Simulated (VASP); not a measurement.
# GaO3 (P4/mmm) in VASP: single point with PBE

Aim: the single point of GaO3 with PBE.

Everything below comes from runs of VASP 6.6.1. Logs are shortened: lines on timing, memory, paths and dates and some standing lists are left out, and cuts for length are marked.

**1. The cell of the first run**

It takes space group P4/mmm (No. 123, tetragonal). The conventional cell has a = 3.549 Å, b = 3.549 Å, c = 2.798 Å, α = 90.00°, β = 90.00°, γ = 90.00°. Within 3.0 Å of Ga (site symmetry 4/mmm) lie 12 O at 2.26 to 2.51 Å and 2 Ga at 2.80 Å. O (site symmetry 4/mmm) has 10 O at 2.26 to 2.80 Å and 4 Ga at 2.51 Å within 3.0 Å. Within 3.0 Å of O (site symmetry mmm) lie 4 Ga at 2.26 Å and 10 O at 2.26 to 2.80 Å.

The cell was generated, and may not be a known phase.

**2. Single point, PBE**

The input, INCAR:

```
SYSTEM = GaO3
  ALGO = Normal
  EDIFF = 1E-6
  ENCUT = 600
  GGA = PE
  GGA_COMPAT = .False.
  ISIF = 2
  ISMEAR = 0
  LASPH = .True.
  LCHARG = .True.
  LELF = .True.
  LREAL = .False.
  LVHAR = .True.
  LWAVE = .False.
  NBANDS = 24
  NELM = 120
  PREC = Accurate
  SIGMA = 0.2
```

The input, KPOINTS:

```
k-points
0
Gamma
  5 5 8
  0 0 0
```

The input, POSCAR:

```
GaO3
1.0
    2.5097976874     -2.5098541378      0.0000000000
    2.5097976874      2.5098541378      0.0000000000
    0.0000000000      0.0000000000      2.7980227048
Ga O
1 3
Direct
    0.0000000000      0.0000000000      0.0000000000
    0.5000000000      0.5000000000      0.0000000000
    0.0000000000      0.5000000000      0.5000000000
    0.5000000000      0.0000000000      0.5000000000
```

Potentials or basis: VASP PAW PBE potentials, release 64 (Ga_d, O).

Started as:

```console
> cat potpaw_PBE.64/Ga_d/POTCAR potpaw_PBE.64/O/POTCAR > POTCAR
> mpirun -np 1 vasp_std > vasp.out
```

OUTCAR:

```text
SYSTEM = GaO3
   EDIFF = 1E-6
   ENCUT = 600
   GGA = PE
   ISIF = 2
   ISMEAR = 0
   LASPH = .True.
   LREAL = .False.
   NELM = 120
   PREC = Accurate

 ion  position               nearest neighbor table
   1  0.000  0.000  0.000-   3 2.26   4 2.26   3 2.26   4 2.26   3 2.26   3 2.26   4 2.26   4 2.26

   2  0.500  0.500  0.000-
   3  0.000  0.500  0.500-   1 2.26   1 2.26   1 2.26   1 2.26
   4  0.500  0.000  0.500-   1 2.26   1 2.26   1 2.26   1 2.26

  LATTYP: Found a base centered orthorhombic cell.
 ALAT       =     5.0195953748
 B/A-ratio  =     1.0000224920
 C/A-ratio  =     0.5574199703

  Lattice vectors:

 A1 = (   2.5097976874,  -2.5098541378,   0.0000000000)
 A2 = (   2.5097976874,   2.5098541378,   0.0000000000)
 A3 = (   0.0000000000,   0.0000000000,   2.7980227048)

Analysis of symmetry for initial positions (statically):
=====================================================================
 Subroutine PRICEL returns:
 Original cell was already a primitive cell.

 Routine SETGRP: Setting up the symmetry group for a
 base centered orthorhombic supercell.

 Subroutine GETGRP returns: Found  8 space group operations
 (whereof  8 operations were pure point group operations)
 out of a pool of  8 trial point group operations.

The static configuration has the point symmetry D_2h.

Analysis of symmetry for dynamics (positions and initial velocities):
=====================================================================
 Subroutine PRICEL returns:
 Original cell was already a primitive cell.

 Routine SETGRP: Setting up the symmetry group for a
 base centered orthorhombic supercell.

 Subroutine GETGRP returns: Found  8 space group operations
 (whereof  8 operations were pure point group operations)
 out of a pool of  8 trial point group operations.

The dynamic configuration has the point symmetry D_2h.

 Subroutine INISYM returns: Found  8 space group operations
 (whereof  8 operations are pure point group operations),
 and found     1 'primitive' translations

----------------------------------------------------------------------------------------

                                     Primitive cell
[... 82 lines left out ...]
   ions per type =               1   3
   NGX,Y,Z   is equivalent  to a cutoff of  13.11, 13.11, 14.26 a.u.
   NGXF,Y,Z  is equivalent  to a cutoff of  26.23, 26.23, 28.52 a.u.
 SYSTEM =  GaO3
   PREC   = accura    normal or accurate (medium, high low for compatibility)
   ISTART =      0    job   : 0-new  1-cont  2-samecut
   ICHARG =      2    charge: 1-file 2-atom 10-const
   ISPIN  =      1    spin polarized calculation?
   LNONCOLLINEAR =      F non collinear calculations
   LSORBIT =      F    spin-orbit coupling
   LASPH  =      T    aspherical Exc in radial PAW
   ENCUT  =  600.0 eV  44.10 Ry    6.64 a.u.   7.09  7.09  5.59*2*pi/ulx,y,z
   NELM   =    120;   NELMIN=  2; NELMDL= -5     # of ELM steps
   EDIFF  = 0.1E-05   stopping-criterion for ELM
   LREAL  =      F    real-space projection
[... 7 lines left out ...]
   TEBEG  =    0.0;   TEEND  =   0.0 temperature during run
   PSTRESS=    0.0 pullay stress
   NELECT =      31.0000    total number of electrons
   NUPDOWN=      -1.0000    fix difference up-down
   EMIN   =  10.00;   EMAX   =-10.00  energy-range for DOS
   EFERMI =   0.00;   METHOD = LEGACY
   ISMEAR =     0;   SIGMA  =   0.20  broadening in eV -4-tet -1-fermi 0-gaus
   EFERMI_NEDOS =   21; number of points for ismear=-14 and -15
   IALGO  =     38    algorithm
   IMIX   =      4    mixing-type and parameters
     AMIX     =   0.40;   BMIX     =  1.00
     AMIX_MAG =   1.60;   BMIX_MAG =  1.00
  volume/ion in A,a.u.               =       8.81        59.47
  Fermi-wavevector in a.u.,A,eV,Ry     =   1.568457  2.963954 33.471108  2.460057
  Thomas-Fermi vector in A             =   2.670485
   LORBIT       =      0    0 simple, 1 ext, 2 COOP (PROOUT), +10 PAW based schemes
   GGA     = PE    functional components
   LHFCALC =     F    Hartree Fock is set to
   AEXX    =    0.0000 exact exchange contribution
   IVDW    =     0    specifies the selected vdW correction
   LEPSILON=     F    determine dielectric tensor
   LRPA    =     F    only Hartree local field effects (RPA)
 non-spin polarized calculation
 Gauss-broadening in eV      SIGMA  =   0.20
  energy-cutoff  :      600.00
  volume of cell :       35.25
 maximum number of plane-waves:      1190
   NGX = 15   NGY = 15   NGZ = 11

 number of electron      31.0000023 magnetization

 Free energy of the ion-electron system (eV)
  ---------------------------------------------------
  ext. energy  EPLUGINS =         0.00000000
  ---------------------------------------------------
  free energy    TOTEN  =       -15.78824940 eV

  energy without entropy =      -15.71771354  energy(sigma->0) =      -15.75298147

 E-fermi :   5.2267     XC(G=0): -12.5328

 val. band max:        5.1970634257   @ k =   0.4000   0.0000   0.3750
 cond. band min:       5.2424326996   @ k =  -0.4000   0.2000   0.1250
 fundamental gap:      0.0453692739
 Fermi energy:         5.2267485871

 k-point     1 :       0.0000    0.0000    0.0000
  band No.  band energies     occupation
      1     -15.4312      2.00000
      2     -11.9687      2.00000
      3     -10.6305      2.00000
      4      -9.4721      2.00000
      5      -9.4546      2.00000
      6      -9.4370      2.00000
[... 637 lines left out ...]
     23      24.4238      0.00000
     24      24.8074      0.00000

 [... further k-points ...]

------------------------ aborting loop because EDIFF is reached ----------------------------------------

  FORCE on cell =-STRESS in cart. coord.  units (eV):
  Direction    XX          YY          ZZ          XY          YZ          ZX
  --------------------------------------------------------------------------------------
  -------------------------------------------------------------------------------------
  Total        0.0422342      0.0417024      0.0713789     -0.0000000      0.0000000      0.0000000
  in kB        1.9195808      1.8954123      3.2442350     -0.0000000      0.0000000      0.0000000
  external PRESSURE =       2.3530760 kB  Pullay stress =       0.0000000 kB

 VOLUME and BASIS-vectors are now :
 -----------------------------------------------------------------------------
  energy-cutoff  :      600.00
  volume of cell :       35.25
      direct lattice vectors                 reciprocal lattice vectors
     2.509797687 -2.509854138  0.000000000     0.199219245 -0.199214764  0.000000000
     2.509797687  2.509854138  0.000000000     0.199219245  0.199214764  0.000000000
     0.000000000  0.000000000  2.798022705     0.000000000  0.000000000  0.357395241

 POSITION                                       TOTAL-FORCE (eV/Angst)
 -----------------------------------------------------------------------------------
      0.00000      0.00000      0.00000        -0.000000      0.000000      0.000000
      2.50980      0.00000      0.00000         0.000000      0.000000      0.000000
      1.25490      1.25493      1.39901        -0.000000      0.000000      0.000000
      1.25490     -1.25493      1.39901        -0.000000      0.000000      0.000000
 -----------------------------------------------------------------------------------
    total drift:                                0.000000      0.000000      0.000000

  FREE ENERGIE OF THE ION-ELECTRON SYSTEM (eV)
  ---------------------------------------------------
  free  energy   TOTEN  =       -15.7882494010 eV

  energy  without entropy=      -15.7177135442  energy(sigma->0) =      -15.75298147
```

Wall time 47 s (1 thread of Intel Xeon 8481C, shared host); peak memory 0.18 GiB.

What came out:

```yaml
Free_energy: -15.7882 eV
Pressure: 0.2 GPa
Band_gap_on_the_k_mesh: zero (an odd number of electrons rules out a gap without spin polarisation)
```

Stress tensor (GPa, compression positive):
```
0.19 0.00 0.00
0.00 0.19 0.00
0.00 0.00 0.32
```

Caveat: an odd number of electrons without spin polarisation forces a metal; a magnetic or distorted state may lie lower.

The gap in the log of VASP goes by the Fermi energy; the results here count the filled bands.